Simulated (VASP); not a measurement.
# Sc2SnSe5 in VASP: notebook

Sc2SnSe5 is run at these levels: PBE; tasks: single point.

All numbers are computed with VASP 6.6.1; they aren't measurements. Logs are shortened: lines on timing, memory, paths and dates and some standing lists are left out, and cuts for length are marked.

## (1) The cell of the first run

The structure is tetragonal, space group P4/mmm (No. 123). The conventional cell has a = 4.952 Å, b = 4.952 Å, c = 7.180 Å, α = 90.00°, β = 90.00°, γ = 90.00°. Sc (site symmetry 4/mmm) has 12 Se at 3.13 to 3.50 Å and 2 Sn at 3.59 Å within 4.1 Å. Within 3.9 Å of Sc (site symmetry 4/mmm) lie 10 Se at 2.99 to 3.59 Å and 4 Sn at 3.50 Å. Within 3.9 Å of Sn (site symmetry 4/mmm) lie 8 Se at 2.99 Å and 6 Sc at 3.50 to 3.59 Å. Se (site symmetry 2mm) has 4 Sc at 2.99 to 3.13 Å and 2 Sn at 2.99 Å and 8 Se at 3.13 to 3.82 Å within 3.9 Å. Within 4.1 Å of Se (site symmetry 4/mmm) lie 8 Se at 3.13 Å and 6 Sc at 3.50 to 3.59 Å.

The cell was generated, and may not be a known phase.

## (2) Single point, PBE

File INCAR:

```
  PREC = Accurate
  ENCUT = 520
  EDIFF = 1E-6
  ISMEAR = 0
  SIGMA = 0.15
  LREAL = F
  LASPH = T
  NELM = 100
  ALGO = Normal
  ISIF = 2
  LWAVE = F
  LCHARG = F
  GGA = PE
  NBANDS = 43
```

File KPOINTS:

```
regular mesh
0
Gamma
  3 3 2
```

File POSCAR:

```
Sc2SnSe5
1.0
    4.9520531314      0.0000000000      0.0000000000
    0.0000000000      4.9520531314      0.0000000000
    0.0000000000      0.0000000000      7.1799296820
Sc Sn Se
2 1 5
Direct
    0.0000000000      0.0000000000      0.0000000000
    0.5000000000      0.5000000000      0.5000000000
    0.0000000000      0.0000000000      0.5000000000
    0.0000000000      0.5000000000      0.2657453920
    0.5000000000      0.0000000000      0.7342546080
    0.5000000000      0.0000000000      0.2657453920
    0.0000000000      0.5000000000      0.7342546080
    0.5000000000      0.5000000000      0.0000000000
```

Potentials or basis: VASP PAW PBE potentials, release 64 (Sc_sv, Sn_d, Se).

Command:

```
$ cat potpaw_PBE.64/Sc_sv/POTCAR potpaw_PBE.64/Sn_d/POTCAR potpaw_PBE.64/Se/POTCAR > POTCAR
$ mpirun -np 1 vasp_std > vasp.out
```

OUTCAR:

```text
PREC = Accurate
   ENCUT = 520
   EDIFF = 1E-6
   ISMEAR = 0
   LREAL = F
   LASPH = T
   NELM = 100
   ISIF = 2
   GGA = PE

 ion  position               nearest neighbor table
   1  0.000  0.000  0.000-   3 3.59   3 3.59
   2  0.500  0.500  0.500-   4 2.99   5 2.99   6 2.99   7 2.99   5 2.99   6 2.99   4 2.99   7 2.99
                             3 3.50   3 3.50   3 3.50   3 3.50
   3  0.000  0.000  0.500-   4 2.99   5 2.99   6 2.99   7 2.99   4 2.99   7 2.99   5 2.99   6 2.99
                             2 3.50   2 3.50   2 3.50   2 3.50   1 3.59   1 3.59
   4  0.000  0.500  0.266-   2 2.99   3 2.99   3 2.99   2 2.99
   5  0.500  0.000  0.734-   2 2.99   3 2.99   2 2.99   3 2.99
   6  0.500  0.000  0.266-   2 2.99   3 2.99   2 2.99   3 2.99
   7  0.000  0.500  0.734-   2 2.99   3 2.99   3 2.99   2 2.99
   8  0.500  0.500  0.000-

  LATTYP: Found a simple tetragonal cell.
 ALAT       =     4.9520531314
 C/A-ratio  =     1.4498894684

  Lattice vectors:

 A1 = (   4.9520531314,   0.0000000000,   0.0000000000)
 A2 = (   0.0000000000,   4.9520531314,   0.0000000000)
 A3 = (   0.0000000000,   0.0000000000,   7.1799296820)

Analysis of symmetry for initial positions (statically):
=====================================================================
 Subroutine PRICEL returns:
 Original cell was already a primitive cell.

 Routine SETGRP: Setting up the symmetry group for a
 simple tetragonal supercell.

 Subroutine GETGRP returns: Found 16 space group operations
 (whereof 16 operations were pure point group operations)
 out of a pool of 16 trial point group operations.

The static configuration has the point symmetry D_4h.

Analysis of symmetry for dynamics (positions and initial velocities):
=====================================================================
 Subroutine PRICEL returns:
 Original cell was already a primitive cell.

 Routine SETGRP: Setting up the symmetry group for a
 simple tetragonal supercell.

 Subroutine GETGRP returns: Found 16 space group operations
 (whereof 16 operations were pure point group operations)
 out of a pool of 16 trial point group operations.

The dynamic configuration has the point symmetry D_4h.

 Subroutine INISYM returns: Found 16 space group operations
 (whereof 16 operations are pure point group operations),
 and found     1 'primitive' translations

----------------------------------------------------------------------------------------

                                     Primitive cell

  volume of cell :     176.0722

  direct lattice vectors                    reciprocal lattice vectors
     4.952053131  0.000000000  0.000000000     0.201936444  0.000000000  0.000000000
     0.000000000  4.952053131  0.000000000     0.000000000  0.201936444  0.000000000
     0.000000000  0.000000000  7.179929682     0.000000000  0.000000000  0.139277130

  length of vectors
     4.952053131  4.952053131  7.179929682     0.201936444  0.201936444  0.139277130

  position of ions in fractional coordinates (direct lattice)
     0.000000000  0.000000000  0.000000000
     0.500000000  0.500000000  0.500000000
     0.000000000  0.000000000  0.500000000
     0.000000000  0.500000000  0.265745392
     0.500000000  0.000000000  0.734254608
     0.500000000  0.000000000  0.265745392
     0.000000000  0.500000000  0.734254608
     0.500000000  0.500000000  0.000000000

  ion indices of the primitive-cell ions
   primitive index   ion index
                 1           1
                 2           2
                 3           3
                 4           4
                 5           5
                 6           6
                 7           7
                 8           8

----------------------------------------------------------------------------------------

 KPOINTS: regular mesh

Automatic generation of k-mesh.
 Grid dimensions read from file:
 generate k-points for:    3    3    2

 Generating k-lattice:

  Cartesian coordinates                     Fractional coordinates (reciprocal lattice)
     0.067312148  0.000000000  0.000000000     0.333333333  0.000000000  0.000000000
     0.000000000  0.067312148  0.000000000     0.000000000  0.333333333  0.000000000
     0.000000000  0.000000000  0.069638565     0.000000000  0.000000000  0.500000000

  Length of vectors
     0.067312148  0.067312148  0.069638565

  Shift w.r.t. Gamma in fractional coordinates (k-lattice)
     0.000000000  0.000000000  0.000000000

 Subroutine IBZKPT returns following result:
 ===========================================

 Found      6 irreducible k-points:

 Following reciprocal coordinates:
            Coordinates               Weight
  0.000000  0.000000  0.000000      1.000000
  0.333333  0.000000  0.000000      4.000000
  0.333333  0.333333  0.000000      4.000000
  0.000000  0.000000  0.500000      1.000000
  0.333333  0.000000  0.500000      4.000000
  0.333333  0.333333  0.500000      4.000000
   k-points           NKPTS =      6   k-points in BZ     NKDIM =      6   number of bands    NBANDS=     43
   number of dos      NEDOS =    301   number of ions     NIONS =      8
   total plane-waves  NPLWV =  86400
   dimension x,y,z NGX =    40 NGY =   40 NGZ =   54
   dimension x,y,z NGXF=    80 NGYF=   80 NGZF=  108
   ions per type =               2   1   5
   NGX,Y,Z   is equivalent  to a cutoff of  13.43, 13.43, 12.50 a.u.
   NGXF,Y,Z  is equivalent  to a cutoff of  26.86, 26.86, 25.01 a.u.
 SYSTEM =  unknown system
   PREC   = accura    normal or accurate (medium, high low for compatibility)
   ISTART =      0    job   : 0-new  1-cont  2-samecut
   ICHARG =      2    charge: 1-file 2-atom 10-const
   ISPIN  =      1    spin polarized calculation?
   LNONCOLLINEAR =      F non collinear calculations
   LSORBIT =      F    spin-orbit coupling
   LASPH  =      T    aspherical Exc in radial PAW
   ENCUT  =  520.0 eV  38.22 Ry    6.18 a.u.   9.21  9.21 13.35*2*pi/ulx,y,z
   NELM   =    100;   NELMIN=  2; NELMDL= -5     # of ELM steps
   EDIFF  = 0.1E-05   stopping-criterion for ELM
   LREAL  =      F    real-space projection
   EDIFFG = 0.1E-04   stopping-criterion for IOM
   NSW    =      0    number of steps for IOM
   IBRION =     -1    ionic relax: 0-MD 1-quasi-New 2-CG
   NFREE  =      0    steps in history (QN), initial steepest desc. (CG)
   ISIF   =      2    stress and relaxation
   ISYM   =      2    0-nonsym 1-usesym 2-fastsym
   POTIM  = 0.5000    time-step for ionic-motion
   TEBEG  =    0.0;   TEEND  =   0.0 temperature during run
   PSTRESS=    0.0 pullay stress
   NELECT =      66.0000    total number of electrons
   NUPDOWN=      -1.0000    fix difference up-down
   EMIN   =  10.00;   EMAX   =-10.00  energy-range for DOS
   EFERMI =   0.00;   METHOD = LEGACY
   ISMEAR =     0;   SIGMA  =   0.15  broadening in eV -4-tet -1-fermi 0-gaus
   EFERMI_NEDOS =   21; number of points for ismear=-14 and -15
   IALGO  =     38    algorithm
   IMIX   =      4    mixing-type and parameters
     AMIX     =   0.40;   BMIX     =  1.00
     AMIX_MAG =   1.60;   BMIX_MAG =  1.00
  volume/ion in A,a.u.               =      22.01       148.52
  Fermi-wavevector in a.u.,A,eV,Ry     =   1.180391  2.230616 18.957308  1.393323
  Thomas-Fermi vector in A             =   2.316684
   LORBIT       =      0    0 simple, 1 ext, 2 COOP (PROOUT), +10 PAW based schemes
   GGA     = PE    functional components
   LHFCALC =     F    Hartree Fock is set to
   AEXX    =    0.0000 exact exchange contribution
   IVDW    =     0    specifies the selected vdW correction
   LEPSILON=     F    determine dielectric tensor
   LRPA    =     F    only Hartree local field effects (RPA)
 non-spin polarized calculation
 Gauss-broadening in eV      SIGMA  =   0.15
  energy-cutoff  :      520.00
  volume of cell :      176.07
 maximum number of plane-waves:      4758
 NGX is ok and might be reduce to    40

 number of electron      65.9999998 magnetization

 Free energy of the ion-electron system (eV)
  ---------------------------------------------------
  ext. energy  EPLUGINS =         0.00000000
  ---------------------------------------------------
  free energy    TOTEN  =       -38.32656024 eV

  energy without entropy =      -38.26031213  energy(sigma->0) =      -38.29343619

 E-fermi :   5.4017     XC(G=0): -10.3161

 val. band max:        5.3021467137   @ k =   0.3333   0.3333   0.0000
 cond. band min:       5.4047363632   @ k =   0.0000   0.0000   0.0000
 fundamental gap:      0.1025896496
 Fermi energy:         5.4016844641

 k-point     1 :       0.0000    0.0000    0.0000
  band No.  band energies     occupation
      1     -45.4993      2.00000
      2     -44.7110      2.00000
      3     -24.0740      2.00000
      4     -24.0550      2.00000
      5     -24.0550      2.00000
      6     -23.3086      2.00000
[... 35 lines left out ...]
     42       7.3649      0.00000
     43       8.3000      0.00000

 k-point     2 :       0.3333    0.0000    0.0000
  band No.  band energies     occupation
      1     -45.4992      2.00000
      2     -44.7110      2.00000
      3     -24.0737      2.00000
      4     -24.0569      2.00000
      5     -24.0549      2.00000
      6     -23.3080      2.00000
[... 35 lines left out ...]
     42       7.9678      0.00000
     43       8.1559      0.00000

 k-point     3 :       0.3333    0.3333    0.0000
  band No.  band energies     occupation
      1     -45.4992      2.00000
      2     -44.7109      2.00000
      3     -24.0734      2.00000
      4     -24.0568      2.00000
      5     -24.0567      2.00000
      6     -23.3077      2.00000
[... 35 lines left out ...]
     42       8.1267      0.00000
     43       8.1477      0.00000

 k-point     4 :       0.0000    0.0000    0.5000
  band No.  band energies     occupation
      1     -45.4993      2.00000
      2     -44.7110      2.00000
      3     -24.0742      2.00000
      4     -24.0550      2.00000
      5     -24.0550      2.00000
      6     -23.3086      2.00000
[... 35 lines left out ...]
     42       7.6804      0.00000
     43       8.2705      0.00000

 k-point     5 :       0.3333    0.0000    0.5000
  band No.  band energies     occupation
      1     -45.4992      2.00000
      2     -44.7110      2.00000
      3     -24.0738      2.00000
      4     -24.0569      2.00000
      5     -24.0549      2.00000
      6     -23.3081      2.00000
[... 35 lines left out ...]
     42       7.8479      0.00000
     43       8.2883      0.00000

 k-point     6 :       0.3333    0.3333    0.5000
  band No.  band energies     occupation
      1     -45.4992      2.00000
      2     -44.7109      2.00000
      3     -24.0735      2.00000
      4     -24.0568      2.00000
      5     -24.0567      2.00000
      6     -23.3077      2.00000
[... 35 lines left out ...]
     42       7.8385      0.00000
     43       8.0273      0.00000

------------------------ aborting loop because EDIFF is reached ----------------------------------------

  FORCE on cell =-STRESS in cart. coord.  units (eV):
  Direction    XX          YY          ZZ          XY          YZ          ZX
  --------------------------------------------------------------------------------------
  -------------------------------------------------------------------------------------
  Total       -0.3947332     -0.3947332     -0.5612668      0.0000000      0.0000000      0.0000000
  in kB       -3.5918940     -3.5918940     -5.1072741      0.0000000      0.0000000      0.0000000
  external PRESSURE =      -4.0970207 kB  Pullay stress =       0.0000000 kB

 VOLUME and BASIS-vectors are now :
 -----------------------------------------------------------------------------
  energy-cutoff  :      520.00
  volume of cell :      176.07
      direct lattice vectors                 reciprocal lattice vectors
     4.952053131  0.000000000  0.000000000     0.201936444  0.000000000  0.000000000
     0.000000000  4.952053131  0.000000000     0.000000000  0.201936444  0.000000000
     0.000000000  0.000000000  7.179929682     0.000000000  0.000000000  0.139277130

 POSITION                                       TOTAL-FORCE (eV/Angst)
 -----------------------------------------------------------------------------------
      0.00000      0.00000      0.00000        -0.000000      0.000000      0.000000
      2.47603      2.47603      3.58996        -0.000000      0.000000      0.000000
      0.00000      0.00000      3.58996        -0.000000      0.000000      0.000000
      0.00000      2.47603      1.90803         0.000000      0.000000      0.030680
      2.47603      0.00000      5.27190        -0.000000     -0.000000     -0.030680
      2.47603      0.00000      1.90803         0.000000     -0.000000      0.030680
      0.00000      2.47603      5.27190        -0.000000     -0.000000     -0.030680
      2.47603      2.47603      0.00000        -0.000000      0.000000      0.000000
 -----------------------------------------------------------------------------------
    total drift:                                0.000000      0.000000     -0.000000

  FREE ENERGIE OF THE ION-ELECTRON SYSTEM (eV)
  ---------------------------------------------------
  free  energy   TOTEN  =       -38.3265602419 eV

  energy  without entropy=      -38.2603121293  energy(sigma->0) =      -38.29343619
```

It took 64 s on 1 thread of Intel Xeon 8481C, shared host; peak memory 0.29 GiB.

What came out:

- Free energy: -38.3266 eV
- Pressure: -0.4 GPa
- Largest force: 0.031 eV/Å
- Band gap on the k mesh: zero (bands 33 and 34 overlap by 0.43 eV)

Forces in eV/Å, atoms in the order of the input:
```
Sc   0.000  0.000  0.000
Sc   0.000  0.000  0.000
Sn   0.000  0.000  0.000
Se   0.000  0.000  0.031
Se   0.000  0.000 -0.031
Se   0.000  0.000  0.031
Se   0.000  0.000 -0.031
Se   0.000  0.000  0.000
```

Levels at points of the mesh, in eV from the Fermi level:
```tsv
k point	band 31	band 32	band 33	band 34	band 35	band 36
(0.00, 0.00, 0.00)	-0.27	-0.19	-0.19	0.00	0.57	0.65
(0.00, 0.00, 0.50)	-1.18	-1.18	-0.46	-0.39	-0.39	0.69
```

Caveat: the k points lie up to 0.44 Å⁻¹ apart; semilocal functionals underestimate gaps, and a narrow one can read as zero; spin-orbit coupling is left out, which moves the levels of the heavy elements.

## (3) Single point, PBE

This run uses another cell than the first one, of 40.86 Å³/atom.

File INCAR:

```
SYSTEM = Sc2SnSe5
ALGO = Normal
EDIFF = 1E-6
ENCUT = 520
GGA = PE
ISIF = 2
ISMEAR = 0
LASPH = .TRUE.
LCHARG = .FALSE.
LREAL = .FALSE.
LWAVE = .FALSE.
NBANDS = 43
NELM = 80
PREC = Accurate
SIGMA = 0.15
```

File KPOINTS:

```
k-points
0
G
  2 2 2
  0 0 0
```

File POSCAR:

```
Sc2SnSe5
1.0
    7.4110122714      0.0000000000      0.0000000000
    0.0000000000      7.4110122714      0.0000000000
    0.0000000000      0.0000000000      5.9518273316
Sc Sn Se
2 1 5
Direct
    0.0000000000      0.5000000000      0.4815348761
    0.5000000000      0.0000000000      0.5184651239
    0.5000000000      0.5000000000      0.0000000000
    0.7504280558      0.7504280558      0.5000000000
    0.2495719442      0.2495719442      0.5000000000
    0.7504280558      0.2495719442      0.5000000000
    0.2495719442      0.7504280558      0.5000000000
    0.5000000000      0.5000000000      0.5000000000
```

Potentials or basis: VASP PAW PBE potentials, release 64 (Sc_sv, Sn_d, Se).

Command:

```
$ cat potpaw_PBE.64/Sc_sv/POTCAR potpaw_PBE.64/Sn_d/POTCAR potpaw_PBE.64/Se/POTCAR > POTCAR
$ mpirun -np 1 vasp_std > vasp.out
```

Run time: 2 min. Hardware: 1 thread of Intel Xeon Platinum 8375C at 2.90GHz (Ice Lake), shared host; peak memory 0.42 GiB.

Results (log left out):

```yaml
Free_energy: -36.7105 eV
Pressure: 0.0 GPa
Largest_force: 0.017 eV/Å
Band_gap_on_the_k_mesh: zero (bands 33 and 34 overlap by 0.78 eV)
```

Forces on the atoms (eV/Å):
```
Sc   0.000  0.000  0.015
Sc   0.000  0.000 -0.015
Sn   0.000  0.000  0.000
Se  -0.012 -0.012  0.000
Se   0.012  0.012  0.000
Se  -0.012  0.012  0.000
Se   0.012 -0.012  0.000
Se   0.000  0.000  0.000
```

Levels at points of the mesh, in eV from the Fermi level:
```tsv
k point	band 29	band 30	band 31	band 32	band 33	band 34	band 35	band 36
(0.00, 0.00, 0.00)	-2.47	-2.07	-1.76	-1.38	0.02	0.02	0.06	0.21
(0.50, 0.00, 0.00)	-2.30	-2.27	-1.98	-1.95	-0.58	0.09	0.29	0.29
(0.50, 0.50, 0.00)	-2.52	-2.52	-1.87	-1.09	-0.50	-0.50	0.38	0.46
(0.00, 0.00, 0.50)	-2.46	-1.86	-1.62	-1.38	0.01	0.01	0.06	0.14
(0.50, 0.00, 0.50)	-2.42	-2.27	-1.98	-1.50	-0.01	0.25	0.26	0.62
(0.50, 0.50, 0.50)	-2.86	-2.84	-1.40	-1.09	0.27	0.43	0.44	0.44
```

Caveat: the k points lie up to 0.53 Å⁻¹ apart, too coarse for converged energies and pressures of a metal; spin-orbit coupling is left out, which moves the levels of the heavy elements.

(Part 1 of 2 ends here.)

The gap in the log of VASP goes by the Fermi energy; the results here count the filled bands.